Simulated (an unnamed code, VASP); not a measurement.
**One calculation of GaGeTe, two programs**

```
CELL_PARAMETERS angstrom
3.74981 0.00000 0.00000
0.00000 3.74981 0.00000
0.00000 0.00000 5.69610
ATOMIC_POSITIONS crystal
Ga 0.00000 0.00000 0.00000
Ge 0.50000 0.50000 0.00000
Te 0.50000 0.50000 0.50000
```

Alike in both runs: task relaxation of cell and atoms; functional PBE; k mesh 12 × 12 × 8; occupations gaussian, width 0.1 eV; no spin polarisation.

|  | VASP | unnamed code |
| --- | --- | --- |
| version | VASP 6.6.1 | unnamed code |
| potentials or method | VASP PAW PBE potentials, release 64 (Ga_d, Ge_d, Te) | scalar-relativistic, plane waves, PAW |
| plane-wave cutoff (eV) | 500 | 420 |
| valence electrons in the cell | 33 | 43 |

|  | VASP | unnamed code | unnamed code less VASP |
| --- | --- | --- | --- |
| gap on the k mesh at the Fermi level, each at its own relaxed structure (eV) | none | none | - |
| relaxed volume (Å³/atom) | 26.68 | 26.68 | -0.002 |
| relaxed length of the cell vector where the two differ most in proportion (Å) | 5.650 | 5.654 | +0.0034 |

A gap of «none» marks a metal or a gap that the smearing closes. VASP's potentials hold 33 valence electrons a cell and the unnamed code's 43, so a difference there can come from the potentials and not from the codes.

Spin-orbit coupling is off throughout.

Run times:

|  | VASP | unnamed code |
| --- | --- | --- |
| wall time | not given | 84 s |
| run on | 1 core | 1 thread |
| processor | virtual AMD Turin | Intel Xeon Platinum 8259CL (Skylake/Cascade Lake) |
| launch command | `mpirun -np 1 vasp_std > vasp.out` | `dft run input.yaml --threads 1 --pin off --max-ram 2560MiB --backend cpu --events-out ev --progress --plain --runs-dir out` |

Each time is that of a single run on a host shared with other jobs, which can slow it. The unnamed code's time covers its whole relaxation, of 5 steps. The unnamed code was a development build. These times show the scale of the cost.
